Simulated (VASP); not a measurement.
# Al32C (a cell with a defect) in VASP: single point with PBE

Aim: the single point of Al32C (a cell with a defect) with PBE.

All numbers are computed with VASP 6.6.1; they aren't measurements. Logs are shortened: lines on timing, memory, paths and dates and some standing lists are left out, and cuts for length are marked.

### Step 1. The cell of the first run

The cell holds a defect, 33 atoms: a = 8.100 Å, b = 8.100 Å, c = 8.100 Å, α = 90.00°, β = 90.00°, γ = 90.00°.

### Step 2. Single point, PBE

INCAR reads:

```
SYSTEM = Al32C
PREC     = Accurate       ! precision mode
ENCUT    = 520            ! plane-wave cutoff, eV
EDIFF    = 1E-6           ! SCF threshold, eV
ISMEAR   = -1             ! smearing method
SIGMA    = 0.1            ! smearing width, eV
LREAL    = Auto         
LASPH    = .TRUE.         ! aspherical terms in the spheres
NELM     = 120            ! most SCF steps
ALGO     = Normal         ! electronic algorithm
ISIF     = 2              ! what is computed and relaxed
LWAVE    = .FALSE.        ! write WAVECAR
LCHARG   = .FALSE.        ! write CHGCAR
GGA      = PE             ! functional
NBANDS   = 72             ! bands
GGA_COMPAT= .FALSE.
```

KPOINTS reads:

```
Automatic mesh
0
G
  3 3 3
  0 0 0
```

POSCAR reads:

```
Al32C
1.0
    8.1000000000      0.0000000000      0.0000000000
    0.0000000000      8.1000000000      0.0000000000
    0.0000000000      0.0000000000      8.1000000000
Al C
32 1
Direct
    0.5010466667      0.0026343210     -0.0064904938
    0.7484734568      0.2471828395     -0.0065235802
    0.7535745679      0.0074907407      0.2486646914
    0.0001429630      0.0002966667     -0.0021318519
    0.2493695062      0.2495234568     -0.0021401235
    0.4992108642      0.4993648148      0.0111329630
    0.7502798765      0.7504334568      0.0112279012
    0.2407520988      0.0089386420      0.2523316049
    0.4959456790      0.2423665432      0.2486574074
    0.7813903704      0.4681908642      0.2429639506
    0.4976290123      0.0039001235      0.5084118519
    0.7518861728      0.2459327160      0.5084401235
    0.7498581481     -0.0043055556      0.7510946914
    0.0024793827      0.5012006173     -0.0064887654
    0.2470285185      0.7486275309     -0.0065235802
    0.0087854321      0.2409071605      0.2523306173
    0.2422135802      0.4961004938      0.2486572840
    0.4680392593      0.7815471605      0.2429611111
   -0.0011656790     -0.0010114815      0.5027240741
    0.2507062963      0.2508606173      0.5027255556
    0.4975416049      0.4976953086      0.4922222222
    0.7520519753      0.7522060494      0.4922933333
    0.2483776543      0.0013040741      0.7517540741
    0.4996532099      0.2541225926      0.7510756790
    0.7477540741      0.5019241975      0.7510754321
    0.0073358025      0.7537276543      0.2486649383
    0.0037460494      0.4977828395      0.5084117284
    0.2457793827      0.7520401235      0.5084390123
    0.0011498765      0.2485318519      0.7517546914
    0.2539679012      0.4998074074      0.7510760494
    0.5017700000      0.7479076543      0.7510751852
   -0.0044588889      0.7500118519      0.7510943210
    0.6248450617      0.6250003704      0.3222841975
```

Potentials or basis: VASP PAW PBE potentials, release 64 (Al, C).

Launch:

```bash
$ cat potpaw_PBE.64/Al/POTCAR potpaw_PBE.64/C/POTCAR > POTCAR
$ mpirun -np 1 vasp_std > vasp.out
```

OUTCAR:

```text
SYSTEM = Al32C
   PREC = Accurate
   ENCUT = 520
   EDIFF = 1E-6
   ISMEAR = -1
   LREAL = Auto
   LASPH = .TRUE.
   NELM = 120
   ISIF = 2
   GGA = PE

 ion  position               nearest neighbor table
   1  0.501  0.003  0.994-  18 2.71  13 2.81   2 2.82  24 2.83  23 2.83   9 2.84  31 2.85   5 2.86
                             7 2.88   3 2.91  15 2.91   8 2.97
   2  0.748  0.247  0.993-  10 2.71  24 2.81   1 2.82  13 2.83  29 2.83   3 2.84  25 2.85   4 2.86
                             6 2.88   9 2.91  14 2.91  16 2.97
   3  0.754  0.007  0.249-  16 2.80   9 2.82   7 2.83   2 2.84   4 2.85  12 2.86  22 2.86  19 2.86
                            26 2.91   1 2.91  18 2.95  11 2.95
   4  0.000  0.000  0.998-  29 2.83  23 2.83   8 2.84  16 2.84  13 2.85  32 2.85   3 2.85  26 2.85
                             5 2.85  15 2.86   2 2.86   7 2.86
   5  0.249  0.250  0.998-  29 2.83  23 2.83  16 2.84   8 2.84  30 2.85  24 2.85   9 2.85  17 2.85
                             4 2.85   1 2.86  14 2.86   6 2.86
   6  0.499  0.499  0.011-  17 2.83   9 2.83   5 2.86   2 2.88  15 2.88   7 2.88  24 2.90  30 2.90
                            31 2.91  25 2.91  10 2.97  18 2.97
   7  0.750  0.750  0.011-  26 2.83   3 2.83   4 2.86  14 2.88   1 2.88   6 2.88  13 2.90  32 2.90
                            25 2.91  31 2.91  18 2.97  10 2.97
   8  0.241  0.009  0.252-  18 2.61  16 2.66   9 2.80  26 2.80  19 2.82  20 2.82   5 2.84   4 2.84
                            11 2.94  28 2.94   1 2.97  15 2.97
   9  0.496  0.242  0.249-   8 2.80   3 2.82   6 2.83   1 2.84   5 2.85  11 2.86  21 2.86  20 2.86
[... 9 lines left out ...]
  14  0.002  0.501  0.994-  10 2.71  32 2.81  15 2.82  30 2.83  29 2.83  17 2.84  25 2.85   5 2.86
                             7 2.88  26 2.91   2 2.91  16 2.97
  15  0.247  0.749  0.993-  18 2.71  30 2.81  14 2.82  32 2.83  23 2.83  26 2.84  31 2.85   4 2.86
                             6 2.88  17 2.91   1 2.91   8 2.97
  16  0.009  0.241  0.252-  10 2.61   8 2.66  17 2.80   3 2.80  19 2.82  20 2.82   5 2.84   4 2.84
                            27 2.94  12 2.94  14 2.97   2 2.97
  17  0.242  0.496  0.249-  16 2.80  26 2.82   6 2.83  14 2.84   5 2.85  27 2.86  21 2.86  20 2.86
                             9 2.91  15 2.91  18 2.95  28 2.95
  18  0.468  0.782  0.243-  33 1.91   8 2.61  15 2.71   1 2.71  28 2.81  11 2.82  17 2.95   3 2.95
                             7 2.97   6 2.97  21 3.07  22 3.07
  19  0.999  0.999  0.503-   8 2.82  16 2.82  22 2.83  12 2.83  28 2.83  13 2.85  32 2.85  23 2.86
                            29 2.86   3 2.86  26 2.86  20 2.89
  20  0.251  0.251  0.503-  16 2.82   8 2.82  21 2.83  27 2.83  11 2.83  24 2.85  30 2.85  23 2.86
                            29 2.86   9 2.86  17 2.86  19 2.89
  21  0.498  0.498  0.492-  33 2.01  20 2.83  17 2.86   9 2.86  24 2.88  30 2.88  28 2.90  12 2.90
                            22 2.92  31 2.92  25 2.92  10 3.07  18 3.07
  22  0.752  0.752  0.492-  33 2.00  19 2.83  26 2.86   3 2.86  13 2.88  32 2.88  11 2.90  27 2.90
                            21 2.92  31 2.92  25 2.92  10 3.07  18 3.07
  23  0.248  0.001  0.752-  28 2.82  11 2.82   5 2.83   4 2.83  29 2.83  15 2.83   1 2.83  19 2.86
                            20 2.86  24 2.89  32 2.89  31 2.90
  24  0.500  0.254  0.751-   2 2.81  30 2.81  11 2.82   1 2.83  12 2.84  25 2.84   5 2.85  20 2.85
                            21 2.88  23 2.89   6 2.90  13 2.91
  25  0.748  0.502  0.751-  31 2.82  32 2.84  24 2.84   2 2.85  14 2.85  12 2.86  27 2.86  29 2.90
                             6 2.91   7 2.91  22 2.92  21 2.92
  26  0.007  0.754  0.249-   8 2.80  17 2.82   7 2.83  15 2.84   4 2.85  28 2.86  22 2.86  19 2.86
                             3 2.91  14 2.91  10 2.95  27 2.95
  27  0.004  0.498  0.508-  10 2.82  29 2.82  30 2.82  20 2.83  32 2.84  28 2.84  17 2.86  25 2.86
                            12 2.89  22 2.90  16 2.94  26 2.95
  28  0.246  0.752  0.508-  18 2.81  23 2.82  32 2.82  19 2.83  30 2.84  27 2.84  26 2.86  31 2.86
                            11 2.89  21 2.90   8 2.94  17 2.95
  29  0.001  0.249  0.752-  12 2.82  27 2.82   5 2.83   4 2.83  23 2.83   2 2.83  14 2.83  19 2.86
                            20 2.86  30 2.89  13 2.89  25 2.90
  30  0.254  0.500  0.751-  15 2.81  24 2.81  27 2.82  14 2.83  28 2.84  31 2.84   5 2.85  20 2.85
                            21 2.88  29 2.89   6 2.90  32 2.91
  31  0.502  0.748  0.751-  25 2.82  13 2.84  30 2.84  15 2.85   1 2.85  28 2.86  11 2.86  23 2.90
                             6 2.91   7 2.91  22 2.92  21 2.92
  32  0.996  0.750  0.751-  13 2.81  14 2.81  28 2.82  15 2.83  27 2.84  25 2.84   4 2.85  19 2.85
                            22 2.88  23 2.89   7 2.90  30 2.91
  33  0.625  0.625  0.322-  18 1.91  10 1.91  22 2.00  21 2.01

  LATTYP: Found a simple cubic cell.
 ALAT       =     8.1000000000

  Lattice vectors:

 A1 = (   8.1000000000,   0.0000000000,   0.0000000000)
 A2 = (   0.0000000000,   8.1000000000,   0.0000000000)
 A3 = (   0.0000000000,   0.0000000000,   8.1000000000)

Analysis of symmetry for initial positions (statically):
=====================================================================
 Subroutine PRICEL returns:
 Original cell was already a primitive cell.

 Routine SETGRP: Setting up the symmetry group for a
 simple cubic supercell.

 Subroutine GETGRP returns: Found  2 space group operations
 (whereof  1 operations were pure point group operations)
 out of a pool of 48 trial point group operations.
[... 131 lines left out ...]

 Found     10 irreducible k-points:

 Following reciprocal coordinates:
            Coordinates               Weight
  0.000000  0.000000  0.000000      1.000000
  0.333333  0.000000  0.000000      4.000000
  0.000000  0.000000  0.333333      2.000000
  0.333333  0.333333  0.000000      2.000000
  0.000000  0.333333  0.333333      4.000000
 -0.333333  0.333333  0.000000      2.000000
 -0.333333  0.000000  0.333333      4.000000
  0.333333  0.333333  0.333333      2.000000
 -0.333333  0.333333  0.333333      4.000000
 -0.333333 -0.333333  0.333333      2.000000
   k-points           NKPTS =     10   k-points in BZ     NKDIM =     10   number of bands    NBANDS=     72
   number of dos      NEDOS =    301   number of ions     NIONS =     33
   total plane-waves  NPLWV = 216000
   dimension x,y,z NGX =    60 NGY =   60 NGZ =   60
   dimension x,y,z NGXF=   120 NGYF=  120 NGZF=  120
   ions per type =              32   1
   NGX,Y,Z   is equivalent  to a cutoff of  12.31, 12.31, 12.31 a.u.
   NGXF,Y,Z  is equivalent  to a cutoff of  24.63, 24.63, 24.63 a.u.
 SYSTEM =  Al32C
   PREC   = accura    normal or accurate (medium, high low for compatibility)
   ISTART =      0    job   : 0-new  1-cont  2-samecut
   ICHARG =      2    charge: 1-file 2-atom 10-const
   ISPIN  =      1    spin polarized calculation?
   LNONCOLLINEAR =      F non collinear calculations
   LSORBIT =      F    spin-orbit coupling
   LASPH  =      T    aspherical Exc in radial PAW
   ENCUT  =  520.0 eV  38.22 Ry    6.18 a.u.  15.06 15.06 15.06*2*pi/ulx,y,z
   NELM   =    120;   NELMIN=  2; NELMDL= -5     # of ELM steps
   EDIFF  = 0.1E-05   stopping-criterion for ELM
   LREAL  =      T    real-space projection
   EDIFFG = 0.1E-04   stopping-criterion for IOM
   NSW    =      0    number of steps for IOM
   IBRION =     -1    ionic relax: 0-MD 1-quasi-New 2-CG
   NFREE  =      0    steps in history (QN), initial steepest desc. (CG)
   ISIF   =      2    stress and relaxation
   ISYM   =      2    0-nonsym 1-usesym 2-fastsym
   POTIM  = 0.5000    time-step for ionic-motion
   TEBEG  =    0.0;   TEEND  =   0.0 temperature during run
   PSTRESS=    0.0 pullay stress
   NELECT =     100.0000    total number of electrons
   NUPDOWN=      -1.0000    fix difference up-down
   EMIN   =  10.00;   EMAX   =-10.00  energy-range for DOS
   EFERMI =   0.00;   METHOD = LEGACY
   ISMEAR =    -1;   SIGMA  =   0.10  broadening in eV -4-tet -1-fermi 0-gaus
   EFERMI_NEDOS =   21; number of points for ismear=-14 and -15
   IALGO  =     38    algorithm
   IMIX   =      4    mixing-type and parameters
     AMIX     =   0.40;   BMIX     =  1.00
     AMIX_MAG =   1.60;   BMIX_MAG =  1.00
  volume/ion in A,a.u.               =      16.10       108.68
  Fermi-wavevector in a.u.,A,eV,Ry     =   0.938116  1.772782 11.973962  0.880061
  Thomas-Fermi vector in A             =   2.065295
   LORBIT       =      0    0 simple, 1 ext, 2 COOP (PROOUT), +10 PAW based schemes
   GGA     = PE    functional components
   LHFCALC =     F    Hartree Fock is set to
   AEXX    =    0.0000 exact exchange contribution
   IVDW    =     0    specifies the selected vdW correction
   LEPSILON=     F    determine dielectric tensor
   LRPA    =     F    only Hartree local field effects (RPA)
 non-spin polarized calculation
  energy-cutoff  :      520.00
  volume of cell :      531.44
 maximum number of plane-waves:     14358
   NGX = 31   NGY = 31   NGZ = 31

 number of electron     100.0000000 magnetization

 Free energy of the ion-electron system (eV)
  ---------------------------------------------------
  ext. energy  EPLUGINS =         0.00000000
  ---------------------------------------------------
  free energy    TOTEN  =      -127.67774116 eV

  energy without entropy =     -127.28282935  energy(sigma->0) =     -127.48028525

 E-fermi :   7.9567     XC(G=0): -10.2386

 val. band max:        7.9467647735   @ k =   0.3333   0.3333   0.0000
 cond. band min:       7.9644080354   @ k =   0.3333   0.3333   0.0000
 fundamental gap:      0.0176432619
 Fermi energy:         7.9567166848

 k-point     1 :       0.0000    0.0000    0.0000
  band No.  band energies     occupation
      1      -4.2229      2.00000
      2      -2.6864      2.00000
      3      -0.9857      2.00000
      4      -0.9346      2.00000
      5      -0.8960      2.00000
      6      -0.8805      2.00000
[... 639 lines left out ...]
     61       9.7439      0.00000
     62       9.8058      0.00000
 [bands above 62 left out]

------------------------ aborting loop because EDIFF is reached ----------------------------------------

  FORCE on cell =-STRESS in cart. coord.  units (eV):
  Direction    XX          YY          ZZ          XY          YZ          ZX
  --------------------------------------------------------------------------------------
  -------------------------------------------------------------------------------------
  Total        6.4108713      6.4108713      1.3818258     -1.8910390      0.0076175      0.0076175
  in kB       19.3273621     19.3273621      4.1658997     -5.7010651      0.0229650      0.0229650
  external PRESSURE =      14.2735413 kB  Pullay stress =       0.0000000 kB

 VOLUME and BASIS-vectors are now :
 -----------------------------------------------------------------------------
  energy-cutoff  :      520.00
  volume of cell :      531.44
      direct lattice vectors                 reciprocal lattice vectors
     8.100000000  0.000000000  0.000000000     0.123456790  0.000000000  0.000000000
     0.000000000  8.100000000  0.000000000     0.000000000  0.123456790  0.000000000
     0.000000000  0.000000000  8.100000000     0.000000000  0.000000000  0.123456790

 POSITION                                       TOTAL-FORCE (eV/Angst)
 -----------------------------------------------------------------------------------
      4.05848      0.02134      8.04743         0.003328      0.002644      0.001992
      6.06264      2.00218      8.04716        -0.002028     -0.001281      0.002529
      6.10395      0.06067      2.01418        -0.007560     -0.033777     -0.025871
      0.00116      0.00240      8.08273         0.011216      0.011216     -0.014791
      2.01989      2.02114      8.08266        -0.012678     -0.012678     -0.013022
      4.04361      4.04485      0.09018        -0.027873     -0.027873     -0.132217
[... 25 lines left out ...]
      8.06388      6.07510      6.08386         0.016978     -0.005006     -0.009952
      5.06124      5.06250      2.61050         0.000682      0.000682      0.436152
 -----------------------------------------------------------------------------------
    total drift:                                0.002701     -0.004634      0.004219

  FREE ENERGIE OF THE ION-ELECTRON SYSTEM (eV)
  ---------------------------------------------------
  free  energy   TOTEN  =      -127.6777411561 eV

  energy  without entropy=     -127.2828293467  energy(sigma->0) =     -127.48028525
```

Wall time 7.6 min (1 thread of Intel Xeon Platinum 8259CL at 2.50GHz (Skylake/Cascade Lake), shared host); peak memory 0.6 GiB.

Results:

```
Free energy            : -127.6777 eV
Pressure               : 1.4 GPa
Largest force          : 0.436 eV/Å
Band gap on the k mesh : zero (bands 50 and 51 overlap by 0.28 eV)
```

Forces in eV/Å, atoms in the order of the input:
```
Al   0.003  0.003  0.002
Al  -0.002 -0.001  0.003
Al  -0.008 -0.034 -0.026
Al   0.011  0.011 -0.015
Al  -0.013 -0.013 -0.013
Al  -0.028 -0.028 -0.132
Al   0.028  0.028 -0.131
Al   0.023 -0.023 -0.002
Al   0.008  0.034 -0.026
Al  -0.057  0.056 -0.064
Al  -0.018  0.008 -0.025
Al   0.018 -0.008 -0.025
Al  -0.005  0.017 -0.010
Al   0.003  0.003  0.002
Al  -0.001 -0.002  0.003
Al  -0.023  0.023 -0.002
Al   0.034  0.008 -0.026
Al   0.056 -0.057 -0.064
Al   0.000  0.000 -0.017
Al  -0.001 -0.001 -0.016
Al  -0.043 -0.043  0.137
Al   0.043  0.043  0.138
Al  -0.007  0.006 -0.001
Al   0.005 -0.016 -0.011
Al   0.017 -0.019 -0.007
Al  -0.034 -0.008 -0.026
Al   0.008 -0.018 -0.025
Al  -0.008  0.018 -0.025
Al   0.006 -0.007 -0.001
Al  -0.016  0.005 -0.011
Al  -0.019  0.017 -0.007
Al   0.017 -0.005 -0.010
C    0.001  0.001  0.436
```

Stress tensor (GPa, compression positive):
```
 1.93 -0.57  0.00
-0.57  1.93  0.00
 0.00  0.00  0.42
```

Levels at points of the mesh, in eV from the Fermi level:
```
           k point  band 47  band 48  band 49  band 50  band 51  band 52  band 53  band 54
(0.00, 0.00, 0.00)    -0.52    -0.26     0.10     0.11     0.18     0.41     0.55     0.63
```
